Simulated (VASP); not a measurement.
Ti7InO15 (a cell with a defect), 23 atoms in the cell. The cell holds a defect, 23 atoms: a = 6.567 Å, b = 6.567 Å, c = 5.927 Å, α = 90.00°, β = 90.00°, γ = 90.00°. 

```yaml
Program: VASP 6.6.1
Task: single point
Functional: PBE
Potentials_or_basis: VASP PAW PBE potentials, release 64 (Ti_sv, In_d, O)
Cutoff: 520 eV
k_mesh: 1 × 1 × 1
Occupations: fermi-dirac, width 0.01 eV
Spin: no spin polarisation
Dipole_correction: no
Charge: 1
Further_INCAR_settings: ALGO = Normal; EDIFF = 1e-06; NBANDS = 110; NELECT = 186.0
```

Potentials or basis: VASP PAW PBE potentials, release 64 (Ti_sv, In_d, O).

Command:

```bash
$ cat potpaw_PBE.64/Ti_sv/POTCAR potpaw_PBE.64/In_d/POTCAR potpaw_PBE.64/O/POTCAR > POTCAR
$ mpirun -np 1 vasp_gam > vasp.out
```

Hardware: 1 thread of Intel(R) Xeon(R) Processor (Emerald Rapids), with other jobs on the host.

Question: Estimate the wall time of this run.

Answer: Run time: 82 s on 1 thread of Intel(R) Xeon(R) Processor (Emerald Rapids), on a shared host, peak memory 0.32 GiB. Counts: scf iterations 20, k points 1.
